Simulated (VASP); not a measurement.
# Mg3SiO (Pm-3m) in VASP: a series of runs

The runs below take Mg3SiO through single point, with r2SCAN.

Everything below comes from runs of VASP 6.6.1. Logs are shortened: lines on timing, memory, paths and dates and some standing lists are left out, and cuts for length are marked.

**1. The cell of the first run**

Symmetry: Pm-3m, No. 221, cubic system. The conventional cell has a = 4.225 Å, b = 4.225 Å, c = 4.225 Å, α = 90.00°, β = 90.00°, γ = 90.00°. Si (site symmetry m-3m) has 12 Mg at 2.99 Å and 8 O at 3.66 Å within 3.9 Å. O (site symmetry m-3m) has 6 Mg at 2.11 Å within 2.8 Å. Within 2.8 Å of Mg (site symmetry 4/mmm) lie 2 O at 2.11 Å.

**2. Single point, r2SCAN (15.08 Å³/atom)**

The input, POSCAR:

```
Mg3SiO
1.0
    4.2250593667      0.0000000000      0.0000000000
    0.0000000000      4.2250593667      0.0000000000
    0.0000000000      0.0000000000      4.2250593667
Si O Mg
1 1 3
Direct
    0.0000000000      0.0000000000      0.0000000000
    0.5000000000      0.5000000000      0.5000000000
    0.5000000000      0.5000000000      0.0000000000
    0.5000000000      0.0000000000      0.5000000000
    0.0000000000      0.5000000000      0.5000000000
```

The input, INCAR.step1:

```
ALGO = Normal
EDIFF = 1E-5
ENCUT = 920
GGA = PE
GGA_COMPAT = False
ISMEAR = -1
LASPH = True
LCHARG = False
LREAL = False
LWAVE = True
NBANDS = 28
NELM = 120
PREC = Accurate
SIGMA = 0.02
```

The input, INCAR.step2:

```
ALGO = Normal
EDIFF = 1E-6
ENCUT = 920
GGA_COMPAT = False
ISIF = 2
ISMEAR = -1
ISTART = 1
LASPH = True
LCHARG = False
LMIXTAU = True
LREAL = False
LWAVE = False
METAGGA = R2SCAN
NBANDS = 28
NELM = 120
PREC = Accurate
SIGMA = 0.02
```

The input, KPOINTS:

```
k-points
0
Gamma
  6 6 6
```

Potentials or basis: VASP PAW PBE potentials, release 64 (Si, O, Mg_sv).

Launch:

```
cat potpaw_PBE.64/Si/POTCAR potpaw_PBE.64/O/POTCAR potpaw_PBE.64/Mg_sv/POTCAR > POTCAR
cp INCAR.step1 INCAR
mpirun -np 1 vasp_std > vasp.out
cp INCAR.step2 INCAR
mpirun -np 1 vasp_std > vasp.out
```

OUTCAR:

```text
EDIFF = 1E-6
   ENCUT = 920
   ISIF = 2
   ISMEAR = -1
   ISTART = 1
   LASPH = True
   LREAL = False
   METAGGA = R2SCAN
   NELM = 120
   PREC = Accurate

 ion  position               nearest neighbor table
   1  0.000  0.000  0.000-
   2  0.500  0.500  0.500-   3 2.11   4 2.11   5 2.11   3 2.11   4 2.11   5 2.11
   3  0.500  0.500  0.000-   2 2.11   2 2.11
   4  0.500  0.000  0.500-   2 2.11   2 2.11
   5  0.000  0.500  0.500-   2 2.11   2 2.11

  LATTYP: Found a simple cubic cell.
 ALAT       =     4.2250593667

  Lattice vectors:

 A1 = (   4.2250593667,   0.0000000000,   0.0000000000)
 A2 = (   0.0000000000,   4.2250593667,   0.0000000000)
 A3 = (   0.0000000000,   0.0000000000,   4.2250593667)

Analysis of symmetry for initial positions (statically):
=====================================================================
 Subroutine PRICEL returns:
 Original cell was already a primitive cell.

 Routine SETGRP: Setting up the symmetry group for a
 simple cubic supercell.

 Subroutine GETGRP returns: Found 48 space group operations
 (whereof 48 operations were pure point group operations)
 out of a pool of 48 trial point group operations.

The static configuration has the point symmetry O_h .

Analysis of symmetry for dynamics (positions and initial velocities):
=====================================================================
 Subroutine PRICEL returns:
 Original cell was already a primitive cell.

 Routine SETGRP: Setting up the symmetry group for a
 simple cubic supercell.

 Subroutine GETGRP returns: Found 48 space group operations
 (whereof 48 operations were pure point group operations)
 out of a pool of 48 trial point group operations.

The dynamic configuration has the point symmetry O_h .

 Subroutine INISYM returns: Found 48 space group operations
 (whereof 48 operations are pure point group operations),
 and found     1 'primitive' translations

----------------------------------------------------------------------------------------

                                     Primitive cell

  volume of cell :      75.4221

  direct lattice vectors                    reciprocal lattice vectors
     4.225059367  0.000000000  0.000000000     0.236683065  0.000000000  0.000000000
     0.000000000  4.225059367  0.000000000     0.000000000  0.236683065  0.000000000
     0.000000000  0.000000000  4.225059367     0.000000000  0.000000000  0.236683065

  length of vectors
     4.225059367  4.225059367  4.225059367     0.236683065  0.236683065  0.236683065

  position of ions in fractional coordinates (direct lattice)
     0.000000000  0.000000000  0.000000000
     0.500000000  0.500000000  0.500000000
     0.500000000  0.500000000  0.000000000
     0.500000000  0.000000000  0.500000000
     0.000000000  0.500000000  0.500000000

  ion indices of the primitive-cell ions
   primitive index   ion index
                 1           1
                 2           2
                 3           3
                 4           4
                 5           5

----------------------------------------------------------------------------------------

 KPOINTS: k-points

Automatic generation of k-mesh.
 Grid dimensions read from file:
 generate k-points for:    6    6    6

 Generating k-lattice:

  Cartesian coordinates                     Fractional coordinates (reciprocal lattice)
     0.039447177  0.000000000  0.000000000     0.166666667  0.000000000  0.000000000
     0.000000000  0.039447177  0.000000000     0.000000000  0.166666667  0.000000000
     0.000000000  0.000000000  0.039447177     0.000000000  0.000000000  0.166666667

  Length of vectors
     0.039447177  0.039447177  0.039447177

  Shift w.r.t. Gamma in fractional coordinates (k-lattice)
     0.000000000  0.000000000  0.000000000

 Subroutine IBZKPT returns following result:
 ===========================================

 Found     20 irreducible k-points:

 Following reciprocal coordinates:
            Coordinates               Weight
  0.000000  0.000000  0.000000      1.000000
  0.166667  0.000000  0.000000      6.000000
  0.333333  0.000000  0.000000      6.000000
  0.500000  0.000000  0.000000      3.000000
  0.166667  0.166667  0.000000     12.000000
  0.333333  0.166667  0.000000     24.000000
[... 12 lines left out ...]
  0.500000  0.500000  0.333333      6.000000
  0.500000  0.500000  0.500000      1.000000
   k-points           NKPTS =     20   k-points in BZ     NKDIM =     20   number of bands    NBANDS=     28
   number of dos      NEDOS =    301   number of ions     NIONS =      5
   total plane-waves  NPLWV =  74088
   dimension x,y,z NGX =    42 NGY =   42 NGZ =   42
   dimension x,y,z NGXF=    84 NGYF=   84 NGZF=   84
   ions per type =               1   1   3
   NGX,Y,Z   is equivalent  to a cutoff of  16.53, 16.53, 16.53 a.u.
   NGXF,Y,Z  is equivalent  to a cutoff of  33.05, 33.05, 33.05 a.u.
 SYSTEM =  unknown system
   PREC   = accura    normal or accurate (medium, high low for compatibility)
   ISTART =      1    job   : 0-new  1-cont  2-samecut
   ICHARG =      0    charge: 1-file 2-atom 10-const
   ISPIN  =      1    spin polarized calculation?
   LNONCOLLINEAR =      F non collinear calculations
   LSORBIT =      F    spin-orbit coupling
   LASPH  =      T    aspherical Exc in radial PAW
   ENCUT  =  920.0 eV  67.62 Ry    8.22 a.u.  10.45 10.45 10.45*2*pi/ulx,y,z
   NELM   =    120;   NELMIN=  2; NELMDL=  0     # of ELM steps
   EDIFF  = 0.1E-05   stopping-criterion for ELM
   LREAL  =      F    real-space projection
   EDIFFG = 0.1E-04   stopping-criterion for IOM
   NSW    =      0    number of steps for IOM
   IBRION =     -1    ionic relax: 0-MD 1-quasi-New 2-CG
   NFREE  =      0    steps in history (QN), initial steepest desc. (CG)
   ISIF   =      2    stress and relaxation
   ISYM   =      2    0-nonsym 1-usesym 2-fastsym
   POTIM  = 0.5000    time-step for ionic-motion
   TEBEG  =    0.0;   TEEND  =   0.0 temperature during run
   PSTRESS=    0.0 pullay stress
   NELECT =      40.0000    total number of electrons
   NUPDOWN=      -1.0000    fix difference up-down
   EMIN   =  10.00;   EMAX   =-10.00  energy-range for DOS
   EFERMI =   0.00;   METHOD = LEGACY
   ISMEAR =    -1;   SIGMA  =   0.02  broadening in eV -4-tet -1-fermi 0-gaus
   EFERMI_NEDOS =   21; number of points for ismear=-14 and -15
   IALGO  =     38    algorithm
   IMIX   =      4    mixing-type and parameters
     AMIX     =   0.40;   BMIX     =  1.00
     AMIX_MAG =   1.60;   BMIX_MAG =  1.00
  volume/ion in A,a.u.               =      15.08       101.79
  Fermi-wavevector in a.u.,A,eV,Ry     =   1.325141  2.504153 23.891804  1.755998
  Thomas-Fermi vector in A             =   2.454624
   LORBIT       =      0    0 simple, 1 ext, 2 COOP (PROOUT), +10 PAW based schemes
   METAGGA = R2SCAN    functional components
   LHFCALC =     F    Hartree Fock is set to
   AEXX    =    0.0000 exact exchange contribution
   IVDW    =     0    specifies the selected vdW correction
   LEPSILON=     F    determine dielectric tensor
   LRPA    =     F    only Hartree local field effects (RPA)
 non-spin polarized calculation
  energy-cutoff  :      920.00
  volume of cell :       75.42
 maximum number of plane-waves:      4801
 NGX is ok and might be reduce to    42

 number of electron      40.0000004 magnetization

 Free energy of the ion-electron system (eV)
  ---------------------------------------------------
  ext. energy  EPLUGINS =         0.00000000
  ---------------------------------------------------
  free energy    TOTEN  =       -32.86280627 eV

  energy without entropy =      -32.86279300  energy(sigma->0) =      -32.86279963

 E-fermi :   5.2329     XC(G=0): -10.6514

 val. band max:        5.0787431499   @ k =   0.5000   0.5000   0.0000
 cond. band min:       5.3639023285   @ k =   0.5000   0.5000   0.0000
 fundamental gap:      0.2851591785
 Fermi energy:         5.2329041706

 k-point     1 :       0.0000    0.0000    0.0000
  band No.  band energies     occupation
      1     -74.3927      2.00000
      2     -74.3852      2.00000
      3     -74.3852      2.00000
      4     -39.5252      2.00000
      5     -39.5252      2.00000
      6     -39.5252      2.00000
[... 20 lines left out ...]
     27      13.8642      0.00000
     28      13.8642      0.00000

 k-point     2 :       0.1667    0.0000    0.0000
  band No.  band energies     occupation
      1     -74.3922      2.00000
      2     -74.3857      2.00000
      3     -74.3853      2.00000
      4     -39.5235      2.00000
      5     -39.5235      2.00000
      6     -39.5228      2.00000
[... 20 lines left out ...]
     27      12.6508      0.00000
     28      13.7879      0.00000

 k-point     3 :       0.3333    0.0000    0.0000
  band No.  band energies     occupation
      1     -74.3910      2.00000
      2     -74.3868      2.00000
      3     -74.3852      2.00000
      4     -39.5195      2.00000
      5     -39.5195      2.00000
      6     -39.5166      2.00000
[... 20 lines left out ...]
     27      12.2458      0.00000
     28      12.2983      0.00000

 k-point     4 :       0.5000    0.0000    0.0000
  band No.  band energies     occupation
      1     -74.3901      2.00000
      2     -74.3876      2.00000
      3     -74.3852      2.00000
      4     -39.5168      2.00000
      5     -39.5168      2.00000
      6     -39.5118      2.00000
[... 454 lines left out ...]
     27      15.0616      0.00000
     28      15.2851      0.00000

 k-point    19 :       0.5000    0.5000    0.3333
  band No.  band energies     occupation
      1     -74.3876      2.00000
      2     -74.3876      2.00000
      3     -74.3876      2.00000
      4     -39.5356      2.00000
      5     -39.5265      2.00000
      6     -39.5240      2.00000
[... 20 lines left out ...]
     27      15.0530      0.00000
     28      16.3833      0.00000

 k-point    20 :       0.5000    0.5000    0.5000
  band No.  band energies     occupation
      1     -74.3877      2.00000
      2     -74.3877      2.00000
      3     -74.3877      2.00000
      4     -39.5400      2.00000
      5     -39.5265      2.00000
      6     -39.5265      2.00000
[... 20 lines left out ...]
     27      15.1490      0.00000
     28      16.7809      0.00000

------------------------ aborting loop because EDIFF is reached ----------------------------------------

  FORCE on cell =-STRESS in cart. coord.  units (eV):
  Direction    XX          YY          ZZ          XY          YZ          ZX
  --------------------------------------------------------------------------------------
  -------------------------------------------------------------------------------------
  Total       -1.0977147     -1.0977147     -1.0977147     -0.0000000      0.0000000     -0.0000000
  in kB      -23.3185532    -23.3185532    -23.3185532     -0.0000000      0.0000000     -0.0000000
  external PRESSURE =     -23.3185532 kB  Pullay stress =       0.0000000 kB

 VOLUME and BASIS-vectors are now :
 -----------------------------------------------------------------------------
  energy-cutoff  :      920.00
  volume of cell :       75.42
      direct lattice vectors                 reciprocal lattice vectors
     4.225059367  0.000000000  0.000000000     0.236683065  0.000000000  0.000000000
     0.000000000  4.225059367  0.000000000     0.000000000  0.236683065  0.000000000
     0.000000000  0.000000000  4.225059367     0.000000000  0.000000000  0.236683065

 POSITION                                       TOTAL-FORCE (eV/Angst)
 -----------------------------------------------------------------------------------
      0.00000      0.00000      0.00000         0.000000      0.000000      0.000000
      2.11253      2.11253      2.11253         0.000000      0.000000      0.000000
      2.11253      2.11253      0.00000         0.000000      0.000000      0.000000
      2.11253      0.00000      2.11253         0.000000      0.000000      0.000000
      0.00000      2.11253      2.11253         0.000000      0.000000      0.000000
 -----------------------------------------------------------------------------------
    total drift:                                0.000000     -0.000000     -0.000000

  FREE ENERGIE OF THE ION-ELECTRON SYSTEM (eV)
  ---------------------------------------------------
  free  energy   TOTEN  =       -32.8628062656 eV

  energy  without entropy=      -32.8627930008  energy(sigma->0) =      -32.86279963
```

Run time: 2.8 min. Hardware: 1 thread of Intel Xeon 6975P-C (Granite Rapids), shared host; peak memory 0.34 GiB.

What came out:

* Free energy: -32.8628 eV
* Pressure: -2.3 GPa
* Band gap on the k mesh: 0.29 eV

Caveat: semilocal functionals underestimate gaps, and a narrow one can read as zero; the PAW data sets were made with another functional, which shifts forces and pressure a little. A k mesh can miss the band edges.

**3. Single point, r2SCAN (14.21 Å³/atom)**

This run uses another cell than the first one, of 14.21 Å³/atom.

Changes to POSCAR since step 2:

```diff
@@ -2,5 +2,5 @@
 1.0
-    4.2250593667      0.0000000000      0.0000000000
-    0.0000000000      4.2250593667      0.0000000000
-    0.0000000000      0.0000000000      4.2250593667
+    4.1413727241      0.0000000000      0.0000000000
+    0.0000000000      4.1413727241      0.0000000000
+    0.0000000000      0.0000000000      4.1413727241
 Si O Mg
```

The input, INCAR.step1:

```
PREC = Accurate
ENCUT = 920
ISMEAR = -1
SIGMA = 0.02
LREAL = F
LASPH = T
NELM = 120
NBANDS = 28
GGA = PE
ALGO = Normal
EDIFF = 1E-5
LWAVE = T
LCHARG = F
GGA_COMPAT = F
```

The input, INCAR.step2:

```
PREC = Accurate
ENCUT = 920
EDIFF = 1E-6
ISMEAR = -1
SIGMA = 0.02
LREAL = F
LASPH = T
NELM = 120
ALGO = Normal
ISIF = 2
LWAVE = F
LCHARG = F
METAGGA = R2SCAN
LMIXTAU = T
NBANDS = 28
ISTART = 1
GGA_COMPAT = F
```

The input, KPOINTS:

```
Automatic mesh
0
Gamma
  6 6 6
```

Potentials or basis: VASP PAW PBE potentials, release 64 (Si, O, Mg_sv).

Launch:

```
cat potpaw_PBE.64/Si/POTCAR potpaw_PBE.64/O/POTCAR potpaw_PBE.64/Mg_sv/POTCAR > POTCAR
cp INCAR.step1 INCAR
mpirun -np 1 vasp_std > vasp.out
cp INCAR.step2 INCAR
mpirun -np 1 vasp_std > vasp.out
```

It took 4.9 min on 1 thread of Intel Xeon Platinum 8375C at 2.90GHz (Ice Lake), shared host; peak memory 0.33 GiB.

The run converged. Its results:

- Free energy: -32.8477 eV
- Pressure: 3.3 GPa
- Band gap on the k mesh: 0.16 eV

Levels at points of the mesh, in eV from the valence-band top:
```
           k point  band 17  band 18  band 19  band 20  band 21  band 22  band 23  band 24
(0.00, 0.00, 0.00)    -6.80    -0.53    -0.53    -0.53     0.78     0.78     2.83     6.15
(0.50, 0.00, 0.00)    -5.84    -5.08    -0.76    -0.76     1.79     3.83     4.41     4.41
(0.50, 0.50, 0.00)    -6.58    -2.96    -2.96     0.00     0.16     2.89     3.31     3.31
(0.50, 0.50, 0.50)    -6.82    -3.80    -3.80    -3.80     2.11     2.11     2.11     5.40
```

Caveat: the cell stands under pressure; semilocal functionals underestimate gaps, and a narrow one can read as zero; the PAW data sets were made with another functional, which shifts forces and pressure a little. A k mesh can miss the band edges.
